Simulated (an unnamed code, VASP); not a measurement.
**KBr in VASP and in the unnamed code**

The input POSCAR:

```
KBr
1.0
    4.5592982551      0.0000000000      0.0000000000
   -2.2796491275      3.9484681123      0.0000000000
    0.0000000000      0.0000000000      8.0200647354
K Br
2 2
Direct
    0.0000000000      0.0000000000      0.0000000000
    0.0000000000      0.0000000000      0.5000000000
    0.3333333333      0.6666666667      0.2500000000
    0.6666666667      0.3333333333      0.7500000000
```

File INCAR.step1:

```
ALGO = Normal ; EDIFF = 1E-4
ENCUT = 520 ; GGA = PE
ISMEAR = 0 ; LASPH = True
LCHARG = False ; LREAL = False
LWAVE = True ; NBANDS = 24
NELM = 60 ; PREC = Accurate
SIGMA = 0.01
```

Contents of INCAR.step2:

```
ALGO = Normal ; EDIFF = 1E-7
ENCUT = 520 ; ISIF = 2
ISMEAR = 0 ; ISTART = 1
LASPH = True ; LCHARG = False
LMIXTAU = True ; LREAL = False
LWAVE = False ; METAGGA = R2SCAN
NBANDS = 24 ; NELM = 60
PREC = Accurate ; SIGMA = 0.01
```

Contents of KPOINTS:

```
k-points
0
Gamma
  6 6 4
```

Input for the unnamed code:

```yaml
crystal:
  lattice:
    - [4.5592982551, 0.0, 0.0]
    - [-2.2796491275, 3.9484681123, 0.0]
    - [0.0, 0.0, 8.0200647354]
  atoms:
    - { symbol: K, position: [0.0, 0.0, 0.0] }
    - { symbol: K, position: [0.0, 0.0, 0.5] }
    - { symbol: Br, position: [0.3333333333, 0.6666666667, 0.25] }
    - { symbol: Br, position: [0.6666666667, 0.3333333333, 0.75] }
kpoints:
  mp_grid: { grid: [6, 6, 4] }
  band_path:
    path:
      - [0.0, 0.0, 0.0]
      - [0.5, 0.0, 0.0]
      - [0.3333333333, 0.3333333333, 0.0]
      - [0.0, 0.0, 0.5]
      - [0.5, 0.0, 0.5]
      - [0.3333333333, 0.3333333333, 0.5]
    npoints: 1
hamiltonian:
  xc: r2scan
scf:
  occupations: { method: fixed }
  n_extra_bands: 5
output:
  forces: true
  stress: true
  eigenvalues: true
```

Alike in both runs: task single point; functional r2SCAN; k mesh 6 × 6 × 4; no spin polarisation.

```csv
,VASP,unnamed code
version,VASP 6.6.1,unnamed code
potentials or method,"VASP PAW PBE potentials, release 64 (K_sv, Br)","plane waves, PAW"
plane-wave cutoff (eV),520,500
occupations,"gaussian, width 0.01 eV",fixed
valence electrons in the cell,32,32
```

The unnamed code gave:

```
gap on the k mesh at the Fermi level (eV) : 4.99
pressure (GPa)                            : 0.0
```

Problem. What did VASP give for the same quantities?

Solution. gap on the k mesh at the Fermi level (eV): 5.00; pressure (GPa): 0.0.

VASP's potentials were made for PBE, not for r2SCAN.

Time and hardware:

- unnamed code: 5.8 s of wall time on 2 threads of an Arm Neoverse V1, started by `dft run input.yaml --threads 2 --pin off --max-ram 2764MiB --backend cpu --events-out ev --progress --plain --runs-dir out`.

Each time is that of a single run on a host shared with other jobs, which can slow it. A time includes anything else that the run computed. The unnamed code was a development build.
